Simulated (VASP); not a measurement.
**MgO: single point with PBE**

System: MgO, a slab with vacuum.

```
Mg O
1.0
     3.43400    0.00000    0.00000
    -1.71700    2.97393    0.00000
     0.00000    0.00000   28.00000
Mg O
1 1
Direct
  0.33333 0.66667 0.50766
  0.66667 0.33333 0.49234
```

```
Program                : VASP 6.6.1
Task                   : single point
Functional             : PBE
Potentials or basis    : VASP PAW PBE potentials, release 64 (Mg, O)
Cutoff                 : 520 eV
k mesh                 : 9 × 9 × 1
Occupations            : gaussian, width 0.02 eV
Spin                   : no spin polarisation
Dipole correction      : yes
Further INCAR settings : ALGO = Normal; EDIFF = 1e-06; NBANDS = 11; NELMDL = -8
```

```yaml
Largest_force: 2.210 eV/Å
Band_gap_on_the_k_mesh: 2.12 eV (least direct gap 2.28 eV)
```

Forces on the atoms (eV/Å):
```
Mg   0.000  0.000 -2.210
O    0.000  0.000  2.210
```

Levels at points of the mesh, in eV from the valence-band top:
```tsv
k point	band 1	band 2	band 3	band 4	band 5	band 6	band 7	band 8	band 9
(0.00, 0.00, 0.00)	-15.10	-1.07	-0.17	-0.17	2.12	3.99	4.47	5.38	6.28
```

Run time: 87 s on 1 thread of Intel Xeon 8481C, with other jobs on the host, peak memory 0.42 GiB.
